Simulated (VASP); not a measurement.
# CsH4 (P6mm) in VASP: relaxation of cell and atoms with PBE

Aim: the relaxation of cell and atoms of CsH4 with PBE.

Program: VASP 6.6.1. These are calculated values, not measurements. Logs are shortened: lines on timing, memory, paths and dates and some standing lists are left out, and cuts for length are marked.

### 1 The cell of the first run

The structure is hexagonal, space group P6mm (No. 183). The conventional cell has a = 3.799 Å, b = 3.799 Å, c = 7.713 Å, α = 90.00°, β = 90.00°, γ = 120.00°. Within 3.5 Å of Cs (site symmetry 6mm) lie 7 H at 2.62 to 3.42 Å. Within 2.5 Å of H (site symmetry 2mm) lie 6 H at 1.90 to 1.91 Å. H (site symmetry 6mm) has 6 H at 1.91 Å within 2.5 Å.

The cell was generated, and may not be a known phase.

### 2 Relaxation of cell and atoms, PBE

The input, INCAR:

```
SYSTEM = CsH4
PREC     = Accurate       ! precision mode
ENCUT    = 600            ! plane-wave cutoff, eV
EDIFF    = 1E-7           ! SCF threshold, eV
ISMEAR   = 0              ! smearing method
SIGMA    = 0.1            ! smearing width, eV
LREAL    = .False.        ! projectors in reciprocal space
LASPH    = .True.         ! aspherical terms in the spheres
NELM     = 100            ! most SCF steps
ALGO     = Normal         ! electronic algorithm
ISIF     = 3              ! what is computed and relaxed
LWAVE    = .False.        ! write WAVECAR
LCHARG   = .False.        ! write CHGCAR
GGA      = PE             ! functional
IBRION   = 2              ! ionic algorithm
NSW      = 90             ! ionic steps
EDIFFG   = -0.04          ! ionic threshold
```

The input, KPOINTS:

```
regular mesh
0
Gamma
  6 6 2
  0 0 0
```

The input, POSCAR:

```
CsH4
1.0
    3.7993593200      0.0000000000      0.0000000000
   -1.8996796600      3.2903416900      0.0000000000
    0.0000000000      0.0000000000      7.7130480600
Cs H
1 4
Direct
    0.0000000000      0.0000000000      0.5939827200
    0.5000000000      0.0000000000      0.2252109200
    0.0000000000      0.5000000000      0.2252109200
    0.5000000000      0.5000000000      0.2252109200
    0.0000000000      0.0000000000      0.2548050300
```

Potentials or basis: VASP PAW PBE potentials, release 64 (Cs_sv, H).

Started as:

```
$ cat potpaw_PBE.64/Cs_sv/POTCAR potpaw_PBE.64/H/POTCAR > POTCAR
$ mpirun -np 1 vasp_std > vasp.out
```

OUTCAR:

```text
SYSTEM = CsH4
   PREC = Accurate
   ENCUT = 600
   EDIFF = 1E-7
   ISMEAR = 0
   LREAL = .False.
   LASPH = .True.
   NELM = 100
   ISIF = 3
   GGA = PE
   IBRION = 2
   NSW = 90
   EDIFFG = -0.04

 ion  position               nearest neighbor table
   1  0.000  0.000  0.594-
   2  0.500  0.000  0.225-
   3  0.000  0.500  0.225-
   4  0.500  0.500  0.225-
   5  0.000  0.000  0.255-

  LATTYP: Found a hexagonal cell.
 ALAT       =     3.7993593200
 C/A-ratio  =     2.0300917629

  Lattice vectors:

 A1 = (   3.7993593200,   0.0000000000,   0.0000000000)
 A2 = (  -1.8996796600,   3.2903416900,   0.0000000000)
 A3 = (   0.0000000000,   0.0000000000,   7.7130480600)

Analysis of symmetry for initial positions (statically):
=====================================================================
 Subroutine PRICEL returns:
 Original cell was already a primitive cell.

 Routine SETGRP: Setting up the symmetry group for a
 hexagonal supercell.

 Subroutine GETGRP returns: Found 12 space group operations
 (whereof 12 operations were pure point group operations)
 out of a pool of 24 trial point group operations.

The static configuration has the point symmetry C_6v.

Analysis of symmetry for dynamics (positions and initial velocities):
=====================================================================
 Subroutine PRICEL returns:
 Original cell was already a primitive cell.

 Routine SETGRP: Setting up the symmetry group for a
 hexagonal supercell.

 Subroutine GETGRP returns: Found 12 space group operations
 (whereof 12 operations were pure point group operations)
 out of a pool of 24 trial point group operations.

The dynamic configuration has the point symmetry C_6v.

 Subroutine INISYM returns: Found 12 space group operations
 (whereof 12 operations are pure point group operations),
 and found     1 'primitive' translations

----------------------------------------------------------------------------------------

                                     Primitive cell

  volume of cell :      96.4223

  direct lattice vectors                    reciprocal lattice vectors
     3.799359320  0.000000000  0.000000000     0.263202271  0.151959902  0.000000000
    -1.899679660  3.290341690  0.000000000     0.000000000  0.303919804  0.000000000
     0.000000000  0.000000000  7.713048060     0.000000000  0.000000000  0.129650430

  length of vectors
     3.799359320  3.799359321  7.713048060     0.303919804  0.303919804  0.129650430

  position of ions in fractional coordinates (direct lattice)
     0.000000000  0.000000000  0.593982720
     0.500000000  0.000000000  0.225210920
     0.000000000  0.500000000  0.225210920
     0.500000000  0.500000000  0.225210920
     0.000000000  0.000000000  0.254805030

  ion indices of the primitive-cell ions
   primitive index   ion index
                 1           1
                 2           2
                 3           3
                 4           4
                 5           5

----------------------------------------------------------------------------------------

 KPOINTS: regular mesh

Automatic generation of k-mesh.
 Grid dimensions read from file:
 generate k-points for:    6    6    2

 Generating k-lattice:

  Cartesian coordinates                     Fractional coordinates (reciprocal lattice)
     0.043867045  0.025326650  0.000000000     0.166666667  0.000000000  0.000000000
     0.000000000  0.050653301  0.000000000     0.000000000  0.166666667  0.000000000
     0.000000000  0.000000000  0.064825215     0.000000000  0.000000000  0.500000000

  Length of vectors
     0.050653301  0.050653301  0.064825215

  Shift w.r.t. Gamma in fractional coordinates (k-lattice)
     0.000000000  0.000000000  0.000000000

 Subroutine IBZKPT returns following result:
 ===========================================

 Found     14 irreducible k-points:

 Following reciprocal coordinates:
            Coordinates               Weight
  0.000000  0.000000  0.000000      1.000000
  0.166667  0.000000  0.000000      6.000000
  0.333333 -0.000000  0.000000      6.000000
  0.500000 -0.000000  0.000000      3.000000
  0.166667  0.166667  0.000000      6.000000
  0.333333  0.166667  0.000000     12.000000
  0.333333  0.333333  0.000000      2.000000
  0.000000  0.000000  0.500000      1.000000
  0.166667  0.000000  0.500000      6.000000
  0.333333 -0.000000  0.500000      6.000000
  0.500000 -0.000000  0.500000      3.000000
  0.166667  0.166667  0.500000      6.000000
  0.333333  0.166667  0.500000     12.000000
  0.333333  0.333333  0.500000      2.000000
   k-points           NKPTS =     14   k-points in BZ     NKDIM =     14   number of bands    NBANDS=     10
   number of dos      NEDOS =    301   number of ions     NIONS =      5
   total plane-waves  NPLWV =  57600
   dimension x,y,z NGX =    30 NGY =   30 NGZ =   64
   dimension x,y,z NGXF=    60 NGYF=   60 NGZF=  128
   ions per type =               1   4
   NGX,Y,Z   is equivalent  to a cutoff of  13.13, 13.13, 13.79 a.u.
   NGXF,Y,Z  is equivalent  to a cutoff of  26.25, 26.25, 27.59 a.u.
 SYSTEM =  CsH4
   PREC   = accura    normal or accurate (medium, high low for compatibility)
   ISTART =      0    job   : 0-new  1-cont  2-samecut
   ICHARG =      2    charge: 1-file 2-atom 10-const
   ISPIN  =      1    spin polarized calculation?
   LNONCOLLINEAR =      F non collinear calculations
   LSORBIT =      F    spin-orbit coupling
   LASPH  =      T    aspherical Exc in radial PAW
   ENCUT  =  600.0 eV  44.10 Ry    6.64 a.u.   7.59  7.59 15.40*2*pi/ulx,y,z
   NELM   =    100;   NELMIN=  2; NELMDL= -5     # of ELM steps
   EDIFF  = 0.1E-06   stopping-criterion for ELM
   LREAL  =      F    real-space projection
   EDIFFG = -.4E-01   stopping-criterion for IOM
   NSW    =     90    number of steps for IOM
   IBRION =      2    ionic relax: 0-MD 1-quasi-New 2-CG
   NFREE  =      1    steps in history (QN), initial steepest desc. (CG)
   ISIF   =      3    stress and relaxation
   ISYM   =      2    0-nonsym 1-usesym 2-fastsym
   POTIM  = 0.5000    time-step for ionic-motion
   TEBEG  =    0.0;   TEEND  =   0.0 temperature during run
   PSTRESS=    0.0 pullay stress
   NELECT =      13.0000    total number of electrons
   NUPDOWN=      -1.0000    fix difference up-down
   EMIN   =  10.00;   EMAX   =-10.00  energy-range for DOS
   EFERMI =   0.00;   METHOD = LEGACY
   ISMEAR =     0;   SIGMA  =   0.10  broadening in eV -4-tet -1-fermi 0-gaus
   EFERMI_NEDOS =   21; number of points for ismear=-14 and -15
   IALGO  =     38    algorithm
   IMIX   =      4    mixing-type and parameters
     AMIX     =   0.40;   BMIX     =  1.00
     AMIX_MAG =   1.60;   BMIX_MAG =  1.00
  volume/ion in A,a.u.               =      19.28       130.14
  Fermi-wavevector in a.u.,A,eV,Ry     =   0.839454  1.586338  9.587791  0.704683
  Thomas-Fermi vector in A             =   1.953675
   LORBIT       =      0    0 simple, 1 ext, 2 COOP (PROOUT), +10 PAW based schemes
   GGA     = PE    functional components
   LHFCALC =     F    Hartree Fock is set to
   AEXX    =    0.0000 exact exchange contribution
   IVDW    =     0    specifies the selected vdW correction
   LEPSILON=     F    determine dielectric tensor
   LRPA    =     F    only Hartree local field effects (RPA)
 conjugate gradient relaxation of ions
 non-spin polarized calculation
 Gauss-broadening in eV      SIGMA  =   0.10
  energy-cutoff  :      600.00
  volume of cell :       96.42
 maximum number of plane-waves:      3253
   NGX = 15   NGY = 15   NGZ = 31

--------------------------------------- Ionic step        1  -------------------------------------------

 number of electron      13.0000002 magnetization

 Free energy of the ion-electron system (eV)
  ---------------------------------------------------
  ext. energy  EPLUGINS =         0.00000000
  ---------------------------------------------------
  free energy    TOTEN  =        -8.65668986 eV

  energy without entropy =       -8.64617510  energy(sigma->0) =       -8.65143248

------------------------ aborting loop because EDIFF is reached ----------------------------------------

  FORCE on cell =-STRESS in cart. coord.  units (eV):
  Direction    XX          YY          ZZ          XY          YZ          ZX
  --------------------------------------------------------------------------------------
  -------------------------------------------------------------------------------------
  Total       -1.7039685     -1.7039685     -3.1718278      0.0000000      0.0000000      0.0000000
  in kB      -28.3135767    -28.3135767    -52.7039029      0.0000000      0.0000000      0.0000000
  external PRESSURE =     -36.4436854 kB  Pullay stress =       0.0000000 kB
[... 98 lines left out ...]
  FREE ENERGIE OF THE ION-ELECTRON SYSTEM (eV)
  ---------------------------------------------------
  free  energy   TOTEN  =        -9.2787727239 eV

  energy  without entropy=       -9.2712237097  energy(sigma->0) =       -9.27499822

[... ionic steps 4 to 27 ...]

--------------------------------------- Ionic step       28  -------------------------------------------

 number of electron      13.0000001 magnetization

------------------------ aborting loop because EDIFF is reached ----------------------------------------

  FORCE on cell =-STRESS in cart. coord.  units (eV):
  Direction    XX          YY          ZZ          XY          YZ          ZX
  --------------------------------------------------------------------------------------
  -------------------------------------------------------------------------------------
  Total        0.0597955      0.0597955      0.1223421      0.0000000      0.0000000     -0.0000000
  in kB        1.6991742      1.6991742      3.4765213      0.0000000      0.0000000     -0.0000000
  external PRESSURE =       2.2916233 kB  Pullay stress =       0.0000000 kB
[... 63 lines left out ...]
  energy  without entropy=       -9.7991642475  energy(sigma->0) =       -9.80257790

--------------------------------------- Ionic step       30  -------------------------------------------

 number of electron      13.0000001 magnetization

 Free energy of the ion-electron system (eV)
  ---------------------------------------------------
  ext. energy  EPLUGINS =         0.00000000
  ---------------------------------------------------
  free energy    TOTEN  =        -9.80708256 eV

  energy without entropy =       -9.79999506  energy(sigma->0) =       -9.80353881

 E-fermi :   3.1957     XC(G=0):  -9.1390

 val. band max:        3.1096232558   @ k =   0.3333  -0.0000   0.0000
 cond. band min:       3.2313894858   @ k =   0.0000   0.0000   0.0000
 fundamental gap:      0.1217662301
 Fermi energy:         3.1956717651

 k-point     1 :       0.0000    0.0000    0.0000
  band No.  band energies     occupation
      1     -20.7348      2.00000
      2      -7.4077      2.00000
      3      -5.9290      2.00000
      4      -5.9212      2.00000
      5      -5.9212      2.00000
      6       3.2314      0.61347
      7       5.0924      0.00000
      8       5.0924      0.00000
      9       6.4173      0.00000
     10       8.0067      0.00000
[... 199 lines left out ...]
  FREE ENERGIE OF THE ION-ELECTRON SYSTEM (eV)
  ---------------------------------------------------
  free  energy   TOTEN  =        -9.8070825619 eV

  energy  without entropy=       -9.7999950630  energy(sigma->0) =       -9.80353881

 reached required accuracy - stopping structural energy minimisation
```

Wall time 3.5 min (1 thread of Intel Xeon 6975P-C (Granite Rapids), shared host); peak memory 0.24 GiB.

Results:

| Property | Result |
| --- | --- |
| Free energy | -9.8071 eV |
| Relaxed volume | 11.37 Å³/atom |
| Relaxed cell | a = 3.590 Å, b = 3.590 Å, c = 5.092 Å, α = 90.00°, β = 90.00°, γ = 120.00° |
| Space group after relaxing (to 0.1 Å) | P6/mmm (No. 191) |
| Energy gained by relaxing | 230.1 meV/atom |
| Ionic steps | 30 |
| Pressure after relaxing | -0.1 GPa |
| Largest force after relaxing | 0.036 eV/Å |
| Band gap on the k mesh | zero (an odd number of electrons rules out a gap without spin polarisation) |

Forces in eV/Å, atoms in the order of the input:
```
Cs   0.000  0.000  0.004
H    0.000  0.000 -0.013
H    0.000  0.000 -0.013
H    0.000  0.000 -0.013
H    0.000  0.000  0.036
```

Stress tensor (GPa, compression positive):
```
-0.01  0.00  0.00
 0.00 -0.01  0.00
 0.00  0.00 -0.15
```

The path:
```csv
step,energy change (eV),largest force (eV/Å),pressure (GPa),volume (Å³)
1,0.0000,0.6563,-3.64,96.42
2,-0.2106,0.6542,-3.45,90.42
3,-0.6221,1.0837,-0.67,73.86
4,-0.6266,1.3179,1.15,69.19
5,-0.6348,1.2124,0.28,71.15
6,-0.7543,0.4760,0.78,67.91
7,-0.7674,0.1684,1.19,66.30
8,-0.8035,0.1780,0.18,67.49
9,-0.8259,0.1966,-1.41,70.12
10,-0.8631,0.3672,-1.24,68.09
11,-0.9254,0.9885,0.43,61.78
12,-0.9378,0.9245,0.45,61.33
13,-0.9607,0.7163,0.67,59.97
14,-0.9022,0.9536,1.91,57.22
15,-0.9583,0.6997,0.77,59.60
16,-0.9581,0.6126,0.90,59.14
17,-0.9788,0.5047,0.63,59.25
18,-1.0245,0.4727,-0.05,59.60
19,-1.0563,0.5176,-1.11,60.26
20,-1.0752,0.4297,-0.99,59.77
21,-1.1137,0.1235,-0.59,58.33
22,-1.0845,0.7387,0.94,55.50
23,-1.1214,0.2463,-0.26,57.50
24,-1.1216,0.2693,-0.20,57.35
25,-1.1313,0.2494,0.02,56.86
26,-1.1426,0.1187,0.98,55.37
27,-1.1432,0.1595,0.73,55.69
28,-1.1491,0.0734,0.23,56.38
29,-1.1493,0.0996,0.14,56.52
30,-1.1504,0.0360,-0.06,56.85
```

Final structure:
```yaml
crystal:
  lattice:
    - [3.59038, 0.00000, 0.00000]
    - [-1.79519, 3.10936, 0.00000]
    - [0.00000, 0.00000, 5.09195]
  atoms:
    - { symbol: Cs, position: [0.00000, 0.00000, 0.70197] }
    - { symbol: H, position: [0.50000, 0.00000, 0.20668] }
    - { symbol: H, position: [0.00000, 0.50000, 0.20668] }
    - { symbol: H, position: [0.50000, 0.50000, 0.20668] }
    - { symbol: H, position: [0.00000, 0.00000, 0.20242] }
```

Caveat: the k points lie up to 0.62 Å⁻¹ apart in the final cell, too coarse for converged energies and pressures of a metal; the volume moved by over 15 % at a fixed basis, so the end points are rough; spin-orbit coupling is left out, which moves the levels of the heavy elements; an odd number of electrons without spin polarisation forces a metal; a magnetic or distorted state may lie lower.

The gap in the log of VASP goes by the Fermi energy; the results here count the filled bands.